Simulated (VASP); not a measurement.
# Be2Au (P6/mmm) in VASP: a series of runs

Runs on Be2Au. Level: PBE. Tasks: single point, relaxation of cell and atoms.

Everything below comes from runs of VASP 6.6.1. Logs are shortened: lines on timing, memory, paths and dates and some standing lists are left out, and cuts for length are marked.

### 1 The cell of the first run

The structure is hexagonal, space group P6/mmm (No. 191). Conventional cell: a = 3.626 Å, b = 3.626 Å, c = 2.863 Å, α = 90.00°, β = 90.00°, γ = 120.00°. Be (site symmetry -6m2) has 5 Be at 2.09 to 2.86 Å and 6 Au at 2.54 Å within 2.9 Å. Au (site symmetry 6/mmm) has 12 Be at 2.54 Å and 2 Au at 2.86 Å within 3.3 Å.

### 2 Single point, PBE

The input, INCAR:

```
SYSTEM = Be2Au
PREC     = Accurate       ! precision mode
ENCUT    = 600            ! plane-wave cutoff, eV
EDIFF    = 1E-6           ! SCF threshold, eV
ISMEAR   = 0              ! smearing method
SIGMA    = 0.1            ! smearing width, eV
LREAL    = .False.        ! projectors in reciprocal space
LASPH    = .True.         ! aspherical terms in the spheres
NELM     = 120            ! most SCF steps
ALGO     = Normal         ! electronic algorithm
ISIF     = 2              ! what is computed and relaxed
LWAVE    = .False.        ! write WAVECAR
LCHARG   = .False.        ! write CHGCAR
GGA      = PE             ! functional
NBANDS   = 14             ! bands
GGA_COMPAT= .False.
```

The input, KPOINTS:

```
regular mesh
0
Gamma
  6 6 6
  0 0 0
```

The input, POSCAR:

```
Be2Au
1.0
    3.6259582591      0.0000000000      0.0000000000
   -1.8129791295      3.1401719654      0.0000000000
    0.0000000000      0.0000000000      2.8625989134
Be Au
2 1
Direct
    0.3333333333      0.6666666667      0.5000000000
    0.6666666667      0.3333333333      0.5000000000
    0.0000000000      0.0000000000      0.0000000000
```

Potentials or basis: VASP PAW PBE potentials, release 64 (Be, Au).

Started as:

```
> cat potpaw_PBE.64/Be/POTCAR potpaw_PBE.64/Au/POTCAR > POTCAR
> mpirun -np 1 vasp_std > vasp.out
```

OUTCAR:

```text
SYSTEM = Be2Au
   PREC = Accurate
   ENCUT = 600
   EDIFF = 1E-6
   ISMEAR = 0
   LREAL = .False.
   LASPH = .True.
   NELM = 120
   ISIF = 2
   GGA = PE

 ion  position               nearest neighbor table
   1  0.333  0.667  0.500-   2 2.09   2 2.09   2 2.09   3 2.54   3 2.54   3 2.54   3 2.54   3 2.54
                             3 2.54
   2  0.667  0.333  0.500-   1 2.09   1 2.09   1 2.09   3 2.54   3 2.54   3 2.54   3 2.54   3 2.54
                             3 2.54
   3  0.000  0.000  0.000-   1 2.54   2 2.54   1 2.54   2 2.54   1 2.54   1 2.54   2 2.54   2 2.54
                             2 2.54   2 2.54   1 2.54   1 2.54

  LATTYP: Found a hexagonal cell.
 ALAT       =     3.6259582591
 C/A-ratio  =     0.7894737636

  Lattice vectors:

 A1 = (   3.6259582591,   0.0000000000,   0.0000000000)
 A2 = (  -1.8129791295,   3.1401719654,   0.0000000000)
 A3 = (   0.0000000000,   0.0000000000,   2.8625989134)

Analysis of symmetry for initial positions (statically):
=====================================================================
 Subroutine PRICEL returns:
 Original cell was already a primitive cell.

 Routine SETGRP: Setting up the symmetry group for a
 hexagonal supercell.

 Subroutine GETGRP returns: Found 24 space group operations
 (whereof 24 operations were pure point group operations)
 out of a pool of 24 trial point group operations.

The static configuration has the point symmetry D_6h.

Analysis of symmetry for dynamics (positions and initial velocities):
=====================================================================
 Subroutine PRICEL returns:
 Original cell was already a primitive cell.

 Routine SETGRP: Setting up the symmetry group for a
 hexagonal supercell.

 Subroutine GETGRP returns: Found 24 space group operations
 (whereof 24 operations were pure point group operations)
 out of a pool of 24 trial point group operations.

The dynamic configuration has the point symmetry D_6h.

 Subroutine INISYM returns: Found 24 space group operations
 (whereof 24 operations are pure point group operations),
 and found     1 'primitive' translations

----------------------------------------------------------------------------------------

                                     Primitive cell

  volume of cell :      32.5939

  direct lattice vectors                    reciprocal lattice vectors
     3.625958259  0.000000000  0.000000000     0.275789165  0.159226949  0.000000000
    -1.812979129  3.140171965  0.000000000     0.000000000  0.318453897  0.000000000
     0.000000000  0.000000000  2.862598913     0.000000000  0.000000000  0.349332907

  length of vectors
     3.625958259  3.625958259  2.862598913     0.318453897  0.318453897  0.349332907

  position of ions in fractional coordinates (direct lattice)
     0.333333333  0.666666667  0.500000000
     0.666666667  0.333333333  0.500000000
     0.000000000  0.000000000  0.000000000

  ion indices of the primitive-cell ions
   primitive index   ion index
                 1           1
                 2           2
                 3           3

----------------------------------------------------------------------------------------

 KPOINTS: regular mesh

Automatic generation of k-mesh.
 Grid dimensions read from file:
 generate k-points for:    6    6    6

 Generating k-lattice:

  Cartesian coordinates                     Fractional coordinates (reciprocal lattice)
     0.045964861  0.026537825  0.000000000     0.166666667  0.000000000  0.000000000
     0.000000000  0.053075650  0.000000000     0.000000000  0.166666667  0.000000000
     0.000000000  0.000000000  0.058222151     0.000000000  0.000000000  0.166666667

  Length of vectors
     0.053075650  0.053075650  0.058222151

  Shift w.r.t. Gamma in fractional coordinates (k-lattice)
     0.000000000  0.000000000  0.000000000

 Subroutine IBZKPT returns following result:
 ===========================================

 Found     28 irreducible k-points:

 Following reciprocal coordinates:
            Coordinates               Weight
  0.000000  0.000000  0.000000      1.000000
  0.166667 -0.000000  0.000000      6.000000
  0.333333 -0.000000  0.000000      6.000000
  0.500000 -0.000000  0.000000      3.000000
  0.166667  0.166667  0.000000      6.000000
  0.333333  0.166667  0.000000     12.000000
[... 16 lines left out ...]
  0.166667 -0.000000  0.500000      6.000000
  0.333333 -0.000000  0.500000      6.000000
 [... further k-points ...]
   k-points           NKPTS =     28   k-points in BZ     NKDIM =     28   number of bands    NBANDS=     14
   number of dos      NEDOS =    301   number of ions     NIONS =      3
   total plane-waves  NPLWV =  21600
   dimension x,y,z NGX =    30 NGY =   30 NGZ =   24
   dimension x,y,z NGXF=    60 NGYF=   60 NGZF=   48
   ions per type =               2   1
   NGX,Y,Z   is equivalent  to a cutoff of  13.75, 13.75, 13.94 a.u.
[... 32 lines left out ...]
   AEXX    =    0.0000 exact exchange contribution
   IVDW    =     0    specifies the selected vdW correction
   LEPSILON=     F    determine dielectric tensor
   LRPA    =     F    only Hartree local field effects (RPA)
 non-spin polarized calculation
 Gauss-broadening in eV      SIGMA  =   0.10
  energy-cutoff  :      600.00
  volume of cell :       32.59
 maximum number of plane-waves:      1109
 NGX is ok and might be reduce to    30
   NGX = 15   NGY = 15   NGZ = 11

 number of electron      15.0000002 magnetization

 Free energy of the ion-electron system (eV)
  ---------------------------------------------------
  ext. energy  EPLUGINS =         0.00000000
  ---------------------------------------------------
  free energy    TOTEN  =       -10.26753525 eV

  energy without entropy =      -10.26399803  energy(sigma->0) =      -10.26576664

 E-fermi :   9.6128     XC(G=0): -11.7625

 val. band max:        9.4556675796   @ k =   0.3333   0.1667   0.3333
 cond. band min:       9.6398122154   @ k =   0.1667  -0.0000   0.0000
 fundamental gap:      0.1841446358
 Fermi energy:         9.6128133681

 k-point     1 :       0.0000    0.0000    0.0000
  band No.  band energies     occupation
      1      -2.3001      2.00000
      2       1.8910      2.00000
      3       2.4574      2.00000
      4       2.4574      2.00000
      5       4.3941      2.00000
      6       4.3941      2.00000
      7      11.9985      0.00000
      8      11.9985      0.00000
      9      12.3767      0.00000
     10      12.3767      0.00000
     11      12.4897      0.00000
     12      14.7872      0.00000
     13      18.8592      0.00000
     14      21.4298      0.00000

 k-point     2 :       0.1667   -0.0000    0.0000
  band No.  band energies     occupation
      1      -1.9154      2.00000
      2       1.9438      2.00000
      3       2.3037      2.00000
      4       2.7241      2.00000
      5       4.2297      2.00000
      6       4.3701      2.00000
      7       9.0318      2.00000
      8       9.6398      0.70259
      9      13.1837      0.00000
     10      13.9389      0.00000
     11      15.2285      0.00000
     12      15.9268      0.00000
     13      19.8074      0.00000
     14      20.3411      0.00000

 k-point     3 :       0.3333   -0.0000    0.0000
  band No.  band energies     occupation
      1      -0.9308      2.00000
      2       1.9909      2.00000
      3       2.1302      2.00000
      4       3.4273      2.00000
      5       3.9407      2.00000
      6       4.3225      2.00000
      7       6.0774      2.00000
      8       7.6352      2.00000
      9      14.3367      0.00000
     10      14.9172      0.00000
     11      17.9031      0.00000
     12      18.6532      0.00000
     13      18.7651      0.00000
     14      19.8477      0.00000
[... 324 lines left out ...]
 k-point    23 :       0.1667   -0.0000    0.5000
  band No.  band energies     occupation
      1       1.2897      2.00000
      2       1.6433      2.00000
      3       2.2765      2.00000
      4       3.2723      2.00000
      5       3.6293      2.00000
      6       3.7309      2.00000
      7       6.8713      2.00000
      8      10.7831      0.00000
      9      11.1694      0.00000
     10      13.9136      0.00000
     11      16.7228      0.00000
     12      17.1868      0.00000
     13      18.3639      0.00000
     14      19.6801      0.00000

 k-point    24 :       0.3333   -0.0000    0.5000
  band No.  band energies     occupation
      1       0.9948      2.00000
      2       1.9542      2.00000
      3       2.2044      2.00000
      4       3.4922      2.00000
      5       4.0520      2.00000
      6       4.6213      2.00000
      7       6.6809      2.00000
      8      10.9169      0.00000
      9      10.9291      0.00000
     10      11.9706      0.00000
     11      15.4862      0.00000
     12      16.1816      0.00000
     13      16.1934      0.00000
     14      20.5461      0.00000

 [... further k-points ...]

------------------------ aborting loop because EDIFF is reached ----------------------------------------

  FORCE on cell =-STRESS in cart. coord.  units (eV):
  Direction    XX          YY          ZZ          XY          YZ          ZX
  --------------------------------------------------------------------------------------
  -------------------------------------------------------------------------------------
  Total        3.4265764      3.4265764     -1.1201408      0.0000000      0.0000000      0.0000000
  in kB      168.4357450    168.4357450    -55.0613028      0.0000000      0.0000000      0.0000000
  external PRESSURE =      93.9367291 kB  Pullay stress =       0.0000000 kB

 VOLUME and BASIS-vectors are now :
 -----------------------------------------------------------------------------
  energy-cutoff  :      600.00
  volume of cell :       32.59
      direct lattice vectors                 reciprocal lattice vectors
     3.625958259  0.000000000  0.000000000     0.275789165  0.159226949  0.000000000
    -1.812979129  3.140171965  0.000000000     0.000000000  0.318453897  0.000000000
     0.000000000  0.000000000  2.862598913     0.000000000  0.000000000  0.349332907

 POSITION                                       TOTAL-FORCE (eV/Angst)
 -----------------------------------------------------------------------------------
     -0.00000      2.09345      1.43130         0.000000      0.000000      0.000000
      1.81298      1.04672      1.43130        -0.000000     -0.000000     -0.000000
      0.00000      0.00000      0.00000         0.000000     -0.000000     -0.000000
 -----------------------------------------------------------------------------------
    total drift:                                0.000000     -0.000000      0.000000

  FREE ENERGIE OF THE ION-ELECTRON SYSTEM (eV)
  ---------------------------------------------------
  free  energy   TOTEN  =       -10.2675352530 eV

  energy  without entropy=      -10.2639980300  energy(sigma->0) =      -10.26576664
```

Wall time 20 s (1 thread of Intel Xeon 8259CL, shared host); peak memory 0.16 GiB.

Results:

```
Free energy            : -10.2675 eV
Pressure               : 9.4 GPa
Band gap on the k mesh : zero (an odd number of electrons rules out a gap without spin polarisation)
```

Caveat: the k points lie up to 0.37 Å⁻¹ apart, too coarse for converged energies and pressures of a metal; spin-orbit coupling is left out, which moves the levels of the heavy elements.

### 3 Single point, PBE

This run uses another cell than the first one, of 11.56 Å³/atom.

The input, INCAR:

```
SYSTEM = Be2Au
ALGO = Normal
EDIFF = 1E-6
ENCUT = 600
GGA = PE
GGA_COMPAT = .False.
ISIF = 2
ISMEAR = 0
LASPH = .True.
LCHARG = .False.
LREAL = .False.
LWAVE = .False.
NBANDS = 14
NELM = 120
PREC = Accurate
SIGMA = 0.1
```

The input, KPOINTS:

```
k-points
0
Gamma
  6 6 6
  0 0 0
```

The input, POSCAR:

```
Be2Au
1.0
    3.8588158566      0.0000000000      0.0000000000
   -1.9294079283      3.3418325604      0.0000000000
    0.0000000000      0.0000000000      2.6896641938
Be Au
2 1
Direct
    0.3333333333      0.6666666667      0.5000000000
    0.6666666667      0.3333333333      0.5000000000
    0.0000000000      0.0000000000      0.0000000000
```

Potentials or basis: VASP PAW PBE potentials, release 64 (Be, Au).

Started as:

```
> cat potpaw_PBE.64/Be/POTCAR potpaw_PBE.64/Au/POTCAR > POTCAR
> mpirun -np 1 vasp_std > vasp.out
```

Wall time 20 s (1 thread of Intel Xeon 8259CL, shared host); peak memory 0.17 GiB.

It converged, with:

| Property | Result |
| --- | --- |
| Free energy | -10.5238 eV |
| Pressure | -0.2 GPa |
| Band gap on the k mesh | zero (an odd number of electrons rules out a gap without spin polarisation) |

Stress tensor (GPa, compression positive):
```
-0.16  0.00  0.00
 0.00 -0.16  0.00
 0.00  0.00 -0.26
```

Levels at points of the mesh, in eV from the Fermi level:
| k point | band 4 | band 5 | band 6 | band 7 | band 8 | band 9 | band 10 | band 11 |
| --- | --- | --- | --- | --- | --- | --- | --- | --- |
| (0.00, 0.00, 0.00) | -6.75 | -4.35 | -4.35 | 1.71 | 1.71 | 2.69 | 2.69 | 3.93 |
| (0.50, 0.00, 0.00) | -5.42 | -5.12 | -4.63 | -4.39 | -2.90 | 3.72 | 9.03 | 9.18 |
| (0.00, 0.00, 0.50) | -5.53 | -5.53 | -5.41 | -1.22 | 1.68 | 1.68 | 3.83 | 9.38 |
| (0.50, 0.00, 0.50) | -4.94 | -4.23 | -3.45 | -3.07 | 0.72 | 1.71 | 3.14 | 5.21 |

Caveat: the k points lie up to 0.39 Å⁻¹ apart, too coarse for converged energies and pressures of a metal; spin-orbit coupling is left out, which moves the levels of the heavy elements.

### 4 Relaxation of cell and atoms, PBE

The input, INCAR:

```
ALGO = Normal
EDIFF = 1E-7
EDIFFG = -0.04
ENCUT = 600
GGA = PE
GGA_COMPAT = False
IBRION = 2
ISIF = 3
ISMEAR = 0
LASPH = True
LCHARG = False
LREAL = False
LWAVE = False
NELM = 120
NELMIN = 4
NSW = 90
PREC = Accurate
SIGMA = 0.1
```

The input, KPOINTS:

```
k-points
0
Gamma
  6 6 6
```

The input, POSCAR:

```
Be2Au
1.0
    3.6259582591      0.0000000000      0.0000000000
   -1.8129791295      3.1401719654      0.0000000000
    0.0000000000      0.0000000000      2.8625989134
Be Au
2 1
Direct
    0.3333333333      0.6666666667      0.5000000000
    0.6666666667      0.3333333333      0.5000000000
    0.0000000000      0.0000000000      0.0000000000
```

Started as:

```
> cat potpaw_PBE.64/Be/POTCAR potpaw_PBE.64/Au/POTCAR > POTCAR
> mpirun -np 1 vasp_std > vasp.out
```

Run time: 74 s. Hardware: 1 thread of Intel Xeon 8259CL, shared host; peak memory 0.17 GiB.

Results (log left out):

| Quantity | Value |
| --- | --- |
| Free energy | -10.5226 eV |
| Relaxed volume | 11.60 Å³/atom |
| Relaxed cell | a = 3.877 Å, b = 3.877 Å, c = 2.673 Å, α = 90.00°, β = 90.00°, γ = 120.00° |
| Space group after relaxing (to 0.1 Å) | P6/mmm (No. 191) |
| Energy gained by relaxing | 85.0 meV/atom |
| Ionic steps | 5 |
| Pressure after relaxing | -0.4 GPa |
| Band gap on the k mesh | zero (an odd number of electrons rules out a gap without spin polarisation) |

Stress tensor (GPa, compression positive):
```
-0.48  0.00  0.00
 0.00 -0.48  0.00
 0.00  0.00 -0.26
```

The path:
| step | energy change (eV) | largest force (eV/Å) | pressure (GPa) | volume (Å³) |
| --- | --- | --- | --- | --- |
| 1 | 0.0000 | 0.0000 | 9.41 | 32.59 |
| 2 | -0.1979 | 0.0000 | -4.25 | 35.64 |
| 3 | -0.1990 | 0.0000 | -5.11 | 35.88 |
| 4 | -0.2550 | 0.0000 | -0.48 | 34.80 |
| 5 | -0.2550 | 0.0000 | -0.41 | 34.79 |

Final structure:
```
Be Au
1.0
     3.87652    0.00000    0.00000
    -1.93826    3.35716    0.00000
     0.00000    0.00000    2.67338
Be Au
2 1
Direct
  0.33333 0.66667 0.50000
  0.66667 0.33333 0.50000
  0.00000 0.00000 0.00000
```

Levels at points of the mesh, in eV from the Fermi level:
```
           k point  band 5  band 6  band 7  band 8  band 9  band 10
(0.00, 0.00, 0.00)   -4.30   -4.30    1.63    1.63    2.65     2.65
(0.50, 0.00, 0.00)   -5.16   -4.56   -4.34   -2.94    3.62     9.16
(0.00, 0.00, 0.50)   -5.51   -5.32   -1.12    1.70    1.70     3.73
(0.50, 0.00, 0.50)   -4.22   -3.38   -3.06    0.80    1.71     3.15
```

Caveat: the k points lie up to 0.39 Å⁻¹ apart in the final cell, too coarse for converged energies and pressures of a metal; spin-orbit coupling is left out, which moves the levels of the heavy elements.

### 5 Single point, PBE

This run uses another cell than the first one, of 11.58 Å³/atom.

The input, INCAR:

```
PREC = Accurate
ENCUT = 600
EDIFF = 1E-6
ISMEAR = 0
SIGMA = 0.1
LREAL = False
LASPH = True
NELM = 120
ALGO = Normal
ISIF = 2
LWAVE = False
LCHARG = True
GGA = PE
LELF = True
LVHAR = True
NBANDS = 14
GGA_COMPAT = False
```

The input, KPOINTS:

```
Automatic mesh
0
Gamma
  12 12 18
```

The input, POSCAR:

```
Be2Au
1.0
    3.8711955318      0.0000000000      0.0000000000
   -1.9355977659      3.3525536735      0.0000000000
    0.0000000000      0.0000000000      2.6761854840
Be Au
2 1
Direct
    0.3333333333      0.6666666667      0.5000000000
    0.6666666667      0.3333333333      0.5000000000
    0.0000000000      0.0000000000      0.0000000000
```

Started as:

```
> cat potpaw_PBE.64/Be/POTCAR potpaw_PBE.64/Au/POTCAR > POTCAR
> mpirun -np 1 vasp_std > vasp.out
```

It took 2 min on 1 thread of Intel Xeon 8259CL, shared host; peak memory 0.26 GiB.

It converged, with:

| Property | Result |
| --- | --- |
| Free energy | -10.5533 eV |
| Pressure | -0.2 GPa |
| Band gap on the k mesh | zero (an odd number of electrons rules out a gap without spin polarisation) |

Stress tensor (GPa, compression positive):
```
-0.10  0.00  0.00
 0.00 -0.10  0.00
 0.00  0.00 -0.33
```

Levels at points of the mesh, in eV from the Fermi level:
```
           k point  band 5  band 6  band 7  band 8  band 9  band 10  band 11  band 12
(0.00, 0.00, 0.00)   -4.46   -4.46    1.49    1.49    2.51     2.51     3.67     5.67
(0.50, 0.00, 0.00)   -5.30   -4.73   -4.50   -3.09    3.49     8.98     9.08     9.15
(0.00, 0.00, 0.50)   -5.67   -5.50   -1.29    1.53    1.53     3.59     9.20     9.53
(0.50, 0.00, 0.50)   -4.37   -3.56   -3.23    0.63    1.56     2.99     5.04     5.50
```

Caveat: spin-orbit coupling is left out, which moves the levels of the heavy elements.

### 6 Overview

| task | cell | k mesh | gap on the mesh (eV) | pressure (GPa) |
| --- | --- | --- | --- | --- |
| single point | a = 3.626, b = 3.626, c = 2.863 Å, angles 90.0, 90.0, 120.0°, 3 atoms | 6 × 6 × 6 | none | 9.4 |
| single point | a = 3.859, b = 3.859, c = 2.690 Å, angles 90.0, 90.0, 120.0°, 3 atoms | 6 × 6 × 6 | none | -0.2 |
| relaxation of cell and atoms | relaxed from a = 3.626, b = 3.626, c = 2.863 Å, angles 90.0, 90.0, 120.0°, 3 atoms | 6 × 6 × 6 | none | -0.4 |
| single point | a = 3.871, b = 3.871, c = 2.676 Å, angles 90.0, 90.0, 120.0°, 3 atoms | 12 × 12 × 18 | none | -0.2 |

Alike in all rows: level PBE; potentials or basis VASP PAW PBE potentials, release 64 (Be, Au); no spin polarisation; cutoff (eV) 600; smearing gaussian 0.1 eV.

Caveats: some runs use coarse meshes; spin-orbit coupling is left out, which moves the levels of the heavy elements.

Total energies depend on the potentials used, so only differences within one code and one set of settings carry meaning.
